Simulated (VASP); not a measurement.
# TlBr (Pm-3m) in VASP: settings compared

The runs below take TlBr through single point, with PBEsol+D4, PBE.

Program: VASP 6.6.1. These are calculated values, not measurements. Logs are shortened: lines on timing, memory, paths and dates and some standing lists are left out, and cuts for length are marked.

## Step 1: The cell of the first run

Symmetry: Pm-3m, No. 221, cubic system. The conventional cell has a = 3.978 Å, b = 3.978 Å, c = 3.978 Å, α = 90.00°, β = 90.00°, γ = 90.00°. Tl (site symmetry m-3m) has 8 Br at 3.44 Å and 6 Tl at 3.98 Å within 4.5 Å. Within 4.5 Å of Br (site symmetry m-3m) lie 8 Tl at 3.44 Å and 6 Br at 3.98 Å.

## Step 2: Single point, PBEsol+D4

File INCAR:

```
PREC = Accurate
ENCUT = 500
EDIFF = 1E-6
ISMEAR = -1
SIGMA = 0.05
LREAL = False
LASPH = True
NELM = 120
ALGO = Normal
ISIF = 2
LWAVE = False
LCHARG = True
GGA = PS
IVDW = 13
LELF = True
LVHAR = True
NBANDS = 17
GGA_COMPAT = False
```

File KPOINTS:

```
regular mesh
0
Gamma
  7 7 7
```

File POSCAR:

```
TlBr
1.0
    3.9775677116      0.0000000000      0.0000000000
    0.0000000000      3.9775677116      0.0000000000
    0.0000000000      0.0000000000      3.9775677116
Tl Br
1 1
Direct
    0.0000000000      0.0000000000      0.0000000000
    0.5000000000      0.5000000000      0.5000000000
```

Potentials or basis: VASP PAW PBE potentials, release 64 (Tl_d, Br).

Run with:

```console
> cat potpaw_PBE.64/Tl_d/POTCAR potpaw_PBE.64/Br/POTCAR > POTCAR
> mpirun -np 1 vasp_std > vasp.out
```

OUTCAR:

```text
PREC = Accurate
   ENCUT = 500
   EDIFF = 1E-6
   ISMEAR = -1
   LREAL = False
   LASPH = True
   NELM = 120
   ISIF = 2
   GGA = PS
   IVDW = 13

 ion  position               nearest neighbor table
   1  0.000  0.000  0.000-   2 3.44   2 3.44   2 3.44   2 3.44   2 3.44   2 3.44   2 3.44   2 3.44

   2  0.500  0.500  0.500-   1 3.44   1 3.44   1 3.44   1 3.44   1 3.44   1 3.44   1 3.44   1 3.44

  LATTYP: Found a simple cubic cell.
 ALAT       =     3.9775677116

  Lattice vectors:

 A1 = (   3.9775677116,   0.0000000000,   0.0000000000)
 A2 = (   0.0000000000,   3.9775677116,   0.0000000000)
 A3 = (   0.0000000000,   0.0000000000,   3.9775677116)

Analysis of symmetry for initial positions (statically):
=====================================================================
 Subroutine PRICEL returns:
 Original cell was already a primitive cell.

 Routine SETGRP: Setting up the symmetry group for a
 simple cubic supercell.

 Subroutine GETGRP returns: Found 48 space group operations
 (whereof 48 operations were pure point group operations)
 out of a pool of 48 trial point group operations.

The static configuration has the point symmetry O_h .

Analysis of symmetry for dynamics (positions and initial velocities):
=====================================================================
 Subroutine PRICEL returns:
 Original cell was already a primitive cell.

 Routine SETGRP: Setting up the symmetry group for a
 simple cubic supercell.

 Subroutine GETGRP returns: Found 48 space group operations
 (whereof 48 operations were pure point group operations)
 out of a pool of 48 trial point group operations.

The dynamic configuration has the point symmetry O_h .

 Subroutine INISYM returns: Found 48 space group operations
 (whereof 48 operations are pure point group operations),
 and found     1 'primitive' translations

----------------------------------------------------------------------------------------

                                     Primitive cell

  volume of cell :      62.9293

  direct lattice vectors                    reciprocal lattice vectors
     3.977567712  0.000000000  0.000000000     0.251409925  0.000000000  0.000000000
     0.000000000  3.977567712  0.000000000     0.000000000  0.251409925  0.000000000
     0.000000000  0.000000000  3.977567712     0.000000000  0.000000000  0.251409925

  length of vectors
     3.977567712  3.977567712  3.977567712     0.251409925  0.251409925  0.251409925

  position of ions in fractional coordinates (direct lattice)
     0.000000000  0.000000000  0.000000000
     0.500000000  0.500000000  0.500000000

  ion indices of the primitive-cell ions
   primitive index   ion index
                 1           1
                 2           2

----------------------------------------------------------------------------------------

 KPOINTS: regular mesh

Automatic generation of k-mesh.
 Grid dimensions read from file:
 generate k-points for:    7    7    7

 Generating k-lattice:

  Cartesian coordinates                     Fractional coordinates (reciprocal lattice)
     0.035915704  0.000000000  0.000000000     0.142857143  0.000000000  0.000000000
     0.000000000  0.035915704  0.000000000     0.000000000  0.142857143  0.000000000
     0.000000000  0.000000000  0.035915704     0.000000000  0.000000000  0.142857143

  Length of vectors
     0.035915704  0.035915704  0.035915704

  Shift w.r.t. Gamma in fractional coordinates (k-lattice)
     0.000000000  0.000000000  0.000000000

 Subroutine IBZKPT returns following result:
 ===========================================

 Found     20 irreducible k-points:

 Following reciprocal coordinates:
            Coordinates               Weight
  0.000000  0.000000  0.000000      1.000000
  0.142857  0.000000  0.000000      6.000000
  0.285714  0.000000  0.000000      6.000000
  0.428571  0.000000  0.000000      6.000000
  0.142857  0.142857  0.000000     12.000000
  0.285714  0.142857  0.000000     24.000000
[... 12 lines left out ...]
  0.428571  0.428571  0.285714     24.000000
  0.428571  0.428571  0.428571      8.000000
   k-points           NKPTS =     20   k-points in BZ     NKDIM =     20   number of bands    NBANDS=     17
   number of dos      NEDOS =    301   number of ions     NIONS =      2
   total plane-waves  NPLWV =  27000
   dimension x,y,z NGX =    30 NGY =   30 NGZ =   30
   dimension x,y,z NGXF=    60 NGYF=   60 NGZF=   60
   ions per type =               1   1
   NGX,Y,Z   is equivalent  to a cutoff of  12.54, 12.54, 12.54 a.u.
   NGXF,Y,Z  is equivalent  to a cutoff of  25.08, 25.08, 25.08 a.u.
 SYSTEM =  unknown system
   PREC   = accura    normal or accurate (medium, high low for compatibility)
   ISTART =      0    job   : 0-new  1-cont  2-samecut
   ICHARG =      2    charge: 1-file 2-atom 10-const
   ISPIN  =      1    spin polarized calculation?
   LNONCOLLINEAR =      F non collinear calculations
   LSORBIT =      F    spin-orbit coupling
   LASPH  =      T    aspherical Exc in radial PAW
   ENCUT  =  500.0 eV  36.75 Ry    6.06 a.u.   7.25  7.25  7.25*2*pi/ulx,y,z
   NELM   =    120;   NELMIN=  2; NELMDL= -5     # of ELM steps
   EDIFF  = 0.1E-05   stopping-criterion for ELM
   LREAL  =      F    real-space projection
   EDIFFG = 0.1E-04   stopping-criterion for IOM
   NSW    =      0    number of steps for IOM
   IBRION =     -1    ionic relax: 0-MD 1-quasi-New 2-CG
   NFREE  =      0    steps in history (QN), initial steepest desc. (CG)
   ISIF   =      2    stress and relaxation
   ISYM   =      2    0-nonsym 1-usesym 2-fastsym
   POTIM  = 0.5000    time-step for ionic-motion
   TEBEG  =    0.0;   TEEND  =   0.0 temperature during run
   PSTRESS=    0.0 pullay stress
   NELECT =      20.0000    total number of electrons
   NUPDOWN=      -1.0000    fix difference up-down
   EMIN   =  10.00;   EMAX   =-10.00  energy-range for DOS
   EFERMI =   0.00;   METHOD = LEGACY
   ISMEAR =    -1;   SIGMA  =   0.05  broadening in eV -4-tet -1-fermi 0-gaus
   EFERMI_NEDOS =   21; number of points for ismear=-14 and -15
   IALGO  =     38    algorithm
   IMIX   =      4    mixing-type and parameters
     AMIX     =   0.40;   BMIX     =  1.00
     AMIX_MAG =   1.60;   BMIX_MAG =  1.00
  volume/ion in A,a.u.               =      31.46       212.33
  Fermi-wavevector in a.u.,A,eV,Ry     =   1.117208  2.111216 16.982153  1.248153
  Thomas-Fermi vector in A             =   2.253828
   LORBIT       =      0    0 simple, 1 ext, 2 COOP (PROOUT), +10 PAW based schemes
   GGA     = PS    functional components
   LHFCALC =     F    Hartree Fock is set to
   AEXX    =    0.0000 exact exchange contribution
   IVDW    =    13    specifies the selected vdW correction
   LEPSILON=     F    determine dielectric tensor
   LRPA    =     F    only Hartree local field effects (RPA)
 non-spin polarized calculation
  energy-cutoff  :      500.00
  volume of cell :       62.93
 maximum number of plane-waves:      1608
 NGX is ok and might be reduce to    30
   NGX = 15   NGY = 15   NGZ = 15

 number of electron      20.0000005 magnetization

 Free energy of the ion-electron system (eV)
  ---------------------------------------------------
  ext. energy  EPLUGINS =         0.00000000
  ---------------------------------------------------
  free energy    TOTEN  =        -6.02094735 eV

  energy without entropy =       -6.02094735  energy(sigma->0) =       -6.02094735

 E-fermi :   3.1095     XC(G=0):  -9.1917

 val. band max:        2.0922845237   @ k =   0.4286   0.0000   0.0000
 cond. band min:       4.2814218064   @ k =   0.4286   0.0000   0.0000
 fundamental gap:      2.1891372827
 Fermi energy:         3.1095328253

 k-point     1 :       0.0000    0.0000    0.0000
  band No.  band energies     occupation
      1     -11.4979      2.00000
      2      -7.7929      2.00000
      3      -7.7929      2.00000
      4      -7.6127      2.00000
      5      -7.6127      2.00000
      6      -7.6127      2.00000
[... 9 lines left out ...]
     16      13.2905      0.00000
     17      15.6731      0.00000

 k-point     2 :       0.1429    0.0000    0.0000
  band No.  band energies     occupation
      1     -11.4548      2.00000
      2      -7.7909      2.00000
      3      -7.7675      2.00000
      4      -7.6247      2.00000
      5      -7.6247      2.00000
      6      -7.6117      2.00000
[... 9 lines left out ...]
     16      14.3987      0.00000
     17      15.3480      0.00000

 k-point     3 :       0.2857    0.0000    0.0000
  band No.  band energies     occupation
      1     -11.3539      2.00000
      2      -7.7863      2.00000
      3      -7.7119      2.00000
      4      -7.6511      2.00000
      5      -7.6511      2.00000
      6      -7.6094      2.00000
[... 9 lines left out ...]
     16      13.8066      0.00000
     17      15.5205      0.00000

 k-point     4 :       0.4286    0.0000    0.0000
  band No.  band energies     occupation
      1     -11.2687      2.00000
      2      -7.7826      2.00000
      3      -7.6721      2.00000
      4      -7.6721      2.00000
      5      -7.6695      2.00000
      6      -7.6075      2.00000
[... 9 lines left out ...]
     16      14.5794      0.00000
     17      15.7596      0.00000
[... 263 lines left out ...]
      1     -11.0979      2.00000
      2      -7.7181      2.00000
      3      -7.6894      2.00000
      4      -7.6478      2.00000
      5      -7.6453      2.00000
      6      -7.5985      2.00000
[... 9 lines left out ...]
     16      13.4324      0.00000
     17      16.8281      0.00000

 k-point    19 :       0.4286    0.4286    0.2857
  band No.  band energies     occupation
      1     -11.0424      2.00000
      2      -7.7222      2.00000
      3      -7.7133      2.00000
      4      -7.6770      2.00000
      5      -7.6222      2.00000
      6      -7.5685      2.00000
[... 9 lines left out ...]
     16      13.9792      0.00000
     17      17.3302      0.00000

 k-point    20 :       0.4286    0.4286    0.4286
  band No.  band energies     occupation
      1     -10.9784      2.00000
      2      -7.7444      2.00000
      3      -7.7444      2.00000
      4      -7.7231      2.00000
      5      -7.5672      2.00000
      6      -7.5672      2.00000
[... 9 lines left out ...]
     16      14.4968      0.00000
     17      18.5996      0.00000

------------------------ aborting loop because EDIFF is reached ----------------------------------------

  DFT-D4 for vdW energy calculation

  Edisp (eV):   -0.38477

  FORCE on cell =-STRESS in cart. coord.  units (eV):
  Direction    XX          YY          ZZ          XY          YZ          ZX
  --------------------------------------------------------------------------------------
  -------------------------------------------------------------------------------------
  Total      -0.01828    -0.01828    -0.01828    -0.00000     0.00000    -0.00000
  in kB      -0.46537    -0.46537    -0.46537    -0.00000     0.00000    -0.00000
  external pressure =       -0.47 kB  Pullay stress =        0.00 kB

 VOLUME and BASIS-vectors are now :
 -----------------------------------------------------------------------------
  energy-cutoff  :      500.00
  volume of cell :       62.93
      direct lattice vectors                 reciprocal lattice vectors
     3.977567712  0.000000000  0.000000000     0.251409925  0.000000000  0.000000000
     0.000000000  3.977567712  0.000000000     0.000000000  0.251409925  0.000000000
     0.000000000  0.000000000  3.977567712     0.000000000  0.000000000  0.251409925

 POSITION                                       TOTAL-FORCE (eV/Angst)
 -----------------------------------------------------------------------------------
      0.00000      0.00000      0.00000         0.000000      0.000000      0.000000
      1.98878      1.98878      1.98878         0.000000      0.000000      0.000000
 -----------------------------------------------------------------------------------
    total drift:                                0.000000     -0.000000     -0.000000

  FREE ENERGIE OF THE ION-ELECTRON SYSTEM (eV)
  ---------------------------------------------------
  free  energy   TOTEN  =        -6.4057172759 eV

  energy  without entropy=       -6.4057172758  energy(sigma->0) =       -6.40571728
```

It took 31 s on 1 thread of Intel Xeon 8259CL, shared host; peak memory 0.18 GiB.

What came out:

```
Free energy                : -6.4057 eV
Pressure                   : 0.0 GPa
Band gap on the k mesh     : 2.19 eV
Dispersion energy per atom : -0.192 eV
```

Levels at points of the mesh, in eV from the valence-band top:
```
           k point  band 6  band 7  band 8  band 9  band 10  band 11  band 12  band 13  band 14  band 15
(0.00, 0.00, 0.00)   -9.71   -4.54   -1.15   -1.15    -1.15     7.04     7.04     7.35     7.35     7.35
```

Caveat: the PAW data sets were made with another functional, which shifts forces and pressure a little; spin-orbit coupling is left out, which moves the levels of the heavy elements; an odd mesh through Γ misses points on the zone boundary, where band edges can lie.

(Continued in part 2 of 3.)
